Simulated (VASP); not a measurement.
# SrGa3 (Pmm2) in VASP: single point with PBE

Aim: the single point of SrGa3 with PBE.

Everything below comes from runs of VASP 6.6.1. Logs are shortened: lines on timing, memory, paths and dates and some standing lists are left out, and cuts for length are marked.

## (1) The cell of the first run

The structure is orthorhombic, space group Pmm2 (No. 25). The conventional cell has a = 4.528 Å, b = 4.528 Å, c = 4.528 Å, α = 90.00°, β = 90.00°, γ = 90.00°. Sr (site symmetry mm2) has 12 Ga at 3.06 to 3.35 Å within 4.0 Å. Within 4.2 Å of Ga (site symmetry mm2) lie 4 Sr at 3.20 Å and 8 Ga at 3.20 to 3.21 Å. Within 4.0 Å of Ga (site symmetry mm2) lie 8 Ga at 3.06 to 3.35 Å and 4 Sr at 3.20 Å. Ga (site symmetry mm2) has 4 Sr at 3.06 to 3.35 Å and 8 Ga at 3.06 to 3.35 Å within 4.0 Å.

## (2) Single point, PBE (atom 4 (Ga) moved 0.2 Å along z)

INCAR

```
SYSTEM = SrGa3
PREC = Accurate
ENCUT = 520
EDIFF = 1E-7
ISMEAR = 0
SIGMA = 0.05
LREAL = .FALSE.
LASPH = .TRUE.
NELM = 80
ALGO = Fast
ISIF = 2
LWAVE = .FALSE.
LCHARG = .FALSE.
GGA = PE
NBANDS = 32
```

KPOINTS

```
regular mesh
0
G
  8 8 8
  0 0 0
```

POSCAR

```
SrGa3
1.0
    4.5284779453      0.0000000000      0.0000000000
    0.0000000000      4.5284779453      0.0000000000
    0.0000000000      0.0000000000      4.5284779453
Sr Ga
1 3
Direct
    0.0000000000      0.0000000000      0.0000000000
    0.0000000000      0.5000000000      0.5000000000
    0.5000000000      0.5000000000      0.0000000000
    0.5000000000      0.0000000000      0.5441649496
```

Potentials or basis: VASP PAW PBE potentials, release 64 (Sr_sv, Ga_d).

Run with:

```sh
$ cat potpaw_PBE.64/Sr_sv/POTCAR potpaw_PBE.64/Ga_d/POTCAR > POTCAR
$ mpirun -np 1 vasp_std > vasp.out
```

OUTCAR:

```text
SYSTEM = SrGa3
   PREC = Accurate
   ENCUT = 520
   EDIFF = 1E-7
   ISMEAR = 0
   LREAL = .FALSE.
   LASPH = .TRUE.
   NELM = 80
   ISIF = 2
   GGA = PE

 ion  position               nearest neighbor table
   1  0.000  0.000  0.000-   4 3.06   4 3.06   2 3.20   2 3.20   2 3.20   3 3.20   2 3.20   3 3.20
                             3 3.20   3 3.20   4 3.35   4 3.35
   2  0.000  0.500  0.500-   1 3.20   1 3.20   1 3.20   1 3.20
   3  0.500  0.500  0.000-   1 3.20   1 3.20   1 3.20   1 3.20
   4  0.500  0.000  0.544-   1 3.06   1 3.06   1 3.35   1 3.35

  LATTYP: Found a simple cubic cell.
 ALAT       =     4.5284779453

  Lattice vectors:

 A1 = (   4.5284779453,   0.0000000000,   0.0000000000)
 A2 = (   0.0000000000,   4.5284779453,   0.0000000000)
 A3 = (   0.0000000000,   0.0000000000,   4.5284779453)

Analysis of symmetry for initial positions (statically):
=====================================================================
 Subroutine PRICEL returns:
 Original cell was already a primitive cell.

 Routine SETGRP: Setting up the symmetry group for a
 simple cubic supercell.

 Subroutine GETGRP returns: Found  4 space group operations
 (whereof  4 operations were pure point group operations)
 out of a pool of 48 trial point group operations.

The static configuration has the point symmetry C_2v.

Analysis of symmetry for dynamics (positions and initial velocities):
=====================================================================
 Subroutine PRICEL returns:
 Original cell was already a primitive cell.

 Routine SETGRP: Setting up the symmetry group for a
 simple cubic supercell.

 Subroutine GETGRP returns: Found  4 space group operations
 (whereof  4 operations were pure point group operations)
 out of a pool of 48 trial point group operations.

The dynamic configuration has the point symmetry C_2v.

 Subroutine INISYM returns: Found  4 space group operations
 (whereof  4 operations are pure point group operations),
 and found     1 'primitive' translations

----------------------------------------------------------------------------------------

                                     Primitive cell

  volume of cell :      92.8660

  direct lattice vectors                    reciprocal lattice vectors
     4.528477945  0.000000000  0.000000000     0.220824748  0.000000000  0.000000000
     0.000000000  4.528477945  0.000000000     0.000000000  0.220824748  0.000000000
     0.000000000  0.000000000  4.528477945     0.000000000  0.000000000  0.220824748

  length of vectors
[... 84 lines left out ...]
   ENCUT  =  520.0 eV  38.22 Ry    6.18 a.u.   8.42  8.42  8.42*2*pi/ulx,y,z
   NELM   =     80;   NELMIN=  2; NELMDL= -5     # of ELM steps
   EDIFF  = 0.1E-06   stopping-criterion for ELM
   LREAL  =      F    real-space projection
   EDIFFG = 0.1E-05   stopping-criterion for IOM
   NSW    =      0    number of steps for IOM
   IBRION =     -1    ionic relax: 0-MD 1-quasi-New 2-CG
   NFREE  =      0    steps in history (QN), initial steepest desc. (CG)
   ISIF   =      2    stress and relaxation
   ISYM   =      2    0-nonsym 1-usesym 2-fastsym
   POTIM  = 0.5000    time-step for ionic-motion
   TEBEG  =    0.0;   TEEND  =   0.0 temperature during run
   PSTRESS=    0.0 pullay stress
   NELECT =      49.0000    total number of electrons
   NUPDOWN=      -1.0000    fix difference up-down
   EMIN   =  10.00;   EMAX   =-10.00  energy-range for DOS
   EFERMI =   0.00;   METHOD = LEGACY
   ISMEAR =     0;   SIGMA  =   0.05  broadening in eV -4-tet -1-fermi 0-gaus
   EFERMI_NEDOS =   21; number of points for ismear=-14 and -15
   IALGO  =     68    algorithm
   IMIX   =      4    mixing-type and parameters
     AMIX     =   0.40;   BMIX     =  1.00
     AMIX_MAG =   1.60;   BMIX_MAG =  1.00
  volume/ion in A,a.u.               =      23.22       156.67
  Fermi-wavevector in a.u.,A,eV,Ry     =   1.322882  2.499885 23.810441  1.750018
  Thomas-Fermi vector in A             =   2.452531
   LORBIT       =      0    0 simple, 1 ext, 2 COOP (PROOUT), +10 PAW based schemes
   GGA     = PE    functional components
   LHFCALC =     F    Hartree Fock is set to
   AEXX    =    0.0000 exact exchange contribution
   IVDW    =     0    specifies the selected vdW correction
   LEPSILON=     F    determine dielectric tensor
   LRPA    =     F    only Hartree local field effects (RPA)
 non-spin polarized calculation
 RMM-DIIS sequential band-by-band and
 Gauss-broadening in eV      SIGMA  =   0.05
  energy-cutoff  :      520.00
  volume of cell :       92.87
 maximum number of plane-waves:      2522
 NGX is ok and might be reduce to    36
   NGX = 17   NGY = 17   NGZ = 17

 number of electron      49.0000045 magnetization

 Free energy of the ion-electron system (eV)
  ---------------------------------------------------
  ext. energy  EPLUGINS =         0.00000000
  ---------------------------------------------------
  free energy    TOTEN  =       -11.13164844 eV

  energy without entropy =      -11.12839189  energy(sigma->0) =      -11.13002016

 E-fermi :   4.0540     XC(G=0): -10.1523

 val. band max:        4.0505424800   @ k =   0.5000   0.1250   0.3750
 cond. band min:       4.0607618733   @ k =   0.5000   0.1250   0.5000
 fundamental gap:      0.0102193934
 Fermi energy:         4.0539968477

 k-point     1 :       0.0000    0.0000    0.0000
  band No.  band energies     occupation
      1     -30.6512      2.00000
      2     -12.7904      2.00000
      3     -12.7819      2.00000
      4     -12.7730      2.00000
      5     -10.6923      2.00000
      6     -10.6880      2.00000
[... 829 lines left out ...]
     31       8.9939      0.00000
     32       9.2494      0.00000

 [... further k-points ...]
[... 5 lines left out ...]
  --------------------------------------------------------------------------------------
  -------------------------------------------------------------------------------------
  Total        0.3477796      0.0618207      0.2448677      0.0000000      0.0000000      0.0000000
  in kB        6.0000919      1.0665665      4.2245976      0.0000000      0.0000000      0.0000000
  external PRESSURE =       3.7637520 kB  Pullay stress =       0.0000000 kB

 VOLUME and BASIS-vectors are now :
 -----------------------------------------------------------------------------
  energy-cutoff  :      520.00
  volume of cell :       92.87
      direct lattice vectors                 reciprocal lattice vectors
     4.528477945  0.000000000  0.000000000     0.220824748  0.000000000  0.000000000
     0.000000000  4.528477945  0.000000000     0.000000000  0.220824748  0.000000000
     0.000000000  0.000000000  4.528477945     0.000000000  0.000000000  0.220824748

 POSITION                                       TOTAL-FORCE (eV/Angst)
 -----------------------------------------------------------------------------------
      0.00000      0.00000      0.00000         0.000000      0.000000      0.563151
      0.00000      2.26424      2.26424         0.000000      0.000000     -0.035171
      2.26424      2.26424      0.00000         0.000000      0.000000      0.019010
      2.26424      0.00000      2.46424         0.000000      0.000000     -0.546990
 -----------------------------------------------------------------------------------
    total drift:                                0.000000      0.000000     -0.001728

  FREE ENERGIE OF THE ION-ELECTRON SYSTEM (eV)
  ---------------------------------------------------
  free  energy   TOTEN  =       -11.1316484403 eV

  energy  without entropy=      -11.1283918889  energy(sigma->0) =      -11.13002016
```

stdout:

```text
POSCAR found type information on POSCAR SrGa
[... 41 lines left out ...]
 num prob  num prob  num prob  num prob  num prob  num prob  num prob  num prob  num prob  num prob  num prob  num prob  num prob  num prob  num prob  num prob  num prob  num prob  num prob  num prob  num prob  num prob  num prob  num prob  num prob  num prob  num prob  num prob  num prob  num prob  num prob  num prob  num prob  num prob  num prob  num prob  num prob  num prob  num prob  num prob  num prob  num prob  num prob  num prob  num prob  num prob  num prob  num prob  num prob  num prob  num prob  num prob  num prob  num prob  num prob  num prob  num prob  num prob  num prob  num prob  num prob  num prob  num prob  num prob  num prob  num prob  num prob  num prob  num prob  num prob  num prob  num pr
```

Run time: 22 min. Hardware: 1 thread of Oxide Virtual Turin-like, shared host; peak memory 0.41 GiB.

Results:

- Free energy: -11.1316 eV
- Pressure: 0.4 GPa
- Largest force: 0.563 eV/Å

Forces on the atoms (eV/Å):
```
Sr   0.000  0.000  0.563
Ga   0.000  0.000 -0.035
Ga   0.000  0.000  0.019
Ga   0.000  0.000 -0.547
```

Caveat: the cell differs from its parent crystal (atom 4 (Ga) moved 0.2 Å along z).
